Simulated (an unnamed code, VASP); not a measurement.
## Two plane-wave programs on Ca2Ta3O

```
Ca Ta O
1.0
     3.93815    0.00000    0.00000
     0.00000    3.93815    0.00000
     0.00000    0.00000    9.10326
Ca Ta O
2 3 1
Direct
  0.50000 0.50000 0.03463
  0.00000 0.00000 0.33578
  0.00000 0.50000 0.65807
  0.50000 0.00000 0.65807
  0.00000 0.00000 0.86370
  0.00000 0.00000 0.08910
```

Alike in both runs: functional PBE; k mesh 10 × 10 × 4; occupations gaussian, width 0.1 eV; no spin polarisation.

The unnamed code relaxed the structure, and its values are those at the end. VASP's run is a single point on that final structure, the one shown.

|  | VASP | unnamed code |
| --- | --- | --- |
| version | VASP 6.6.1 | unnamed code |
| potentials or method | VASP PAW PBE potentials, release 64 (Ca_sv, Ta_pv, O) | scalar-relativistic, plane waves, PAW |
| plane-wave cutoff (eV) | 520 | 420 |
| valence electrons in the cell | 59 | 65 |

VASP gave:

```
gap on the k mesh at the Fermi level (eV) : none
pressure (GPa)                            : 0.1
rms of the force components (eV/Å)        : 0.019
```

Task: What did the unnamed code give for the same quantities?

Result: gap on the k mesh at the Fermi level (eV): none; pressure (GPa): 0.0; rms of the force components (eV/Å): 0.002.

A gap of «none» marks a metal or a gap that the smearing closes. VASP's potentials hold 59 valence electrons a cell and the unnamed code's 65, so a difference there can come from the potentials and not from the codes.

Spin-orbit coupling is off throughout.

Time and hardware:

|  | unnamed code | VASP |
| --- | --- | --- |
| wall time | 121 s | not given |
| run on | 1 thread | 1 core |
| processor | Intel Xeon 6975P-C (Granite Rapids) | Intel Xeon Platinum 8375C (Ice Lake) |
| launch command | `dft run input.yaml --threads 1 --pin off --max-ram 2560MiB --backend cpu --events-out ev --progress --plain --runs-dir out` | `mpirun -np 1 vasp_std > vasp.out` |

Each run was timed once on a shared host, so it is rough. The unnamed code's time covers its whole relaxation, of 7 steps. The unnamed code was a development build.
